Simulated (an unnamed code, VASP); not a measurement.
**Hf3N4 in VASP and in the unnamed code**

```
Hf N
1.0
     1.69227    0.97703    8.31552
    -1.69227    0.97703    8.31552
     0.00000   -1.95407    8.31552
Hf N
3 4
Cartesian
  0.0000 0.0000 5.4784
  0.0000 0.0000 19.4015
  0.0000 0.0000 0.0000
  0.0000 0.0000 15.5086
  0.0000 0.0000 21.6441
  0.0000 0.0000 3.3025
  0.0000 0.0000 9.4380
```

Alike in both runs: task single point; functional PBEsol; k mesh 12 × 12 × 12; occupations gaussian, width 0.05 eV; no spin polarisation.

```csv
,VASP,unnamed code
version,VASP 6.6.1,unnamed code
potentials or method,"VASP PAW PBE potentials, release 64 (Hf_pv, N)","scalar-relativistic, plane waves, PAW"
plane-wave cutoff (eV),600,420
valence electrons in the cell,50,98
```

The unnamed code gave:

* gap on the k mesh at the Fermi level (eV): 1.17
* least direct gap on the mesh (eV): 1.58
* pressure (GPa): 1.6
* traceless stress, the component that is largest in VASP (GPa): -0.85
* rms of the force components (eV/Å): 0.329

**Question.** Estimate VASP's values.

**Answer.** gap on the k mesh at the Fermi level (eV): 1.16; least direct gap on the mesh (eV): 1.58; pressure (GPa): -0.4; traceless stress, the component that is largest in VASP (GPa): -0.81; rms of the force components (eV/Å): 0.312.

VASP's potentials were made for PBE, not for PBEsol. Atom by atom the forces differ by 0.027 eV/Å (rms over components). The functional is the same, so the differences come from potentials, cutoffs and numerics. VASP's potentials hold 50 valence electrons a cell and the unnamed code's 98, so a difference there can come from the potentials and not from the codes.

Neither program's run includes spin-orbit coupling.

Run times:

|  | VASP | unnamed code |
| --- | --- | --- |
| wall time | not given | 76 s |
| run on | 1 core | 2 threads |
| processor | Intel Xeon 8259CL | Intel Xeon at 2.5 GHz (Skylake/Cascade Lake) |
| launch command | `mpirun -np 1 vasp_std > vasp.out` | `dft run input.yaml --threads 2 --pin off --max-ram 5120MiB --backend cpu --events-out ev --progress --plain --runs-dir out` |

Each run was timed once on a shared host, so it is rough. A run may also have computed things that aren't shown. The unnamed code was a development build.
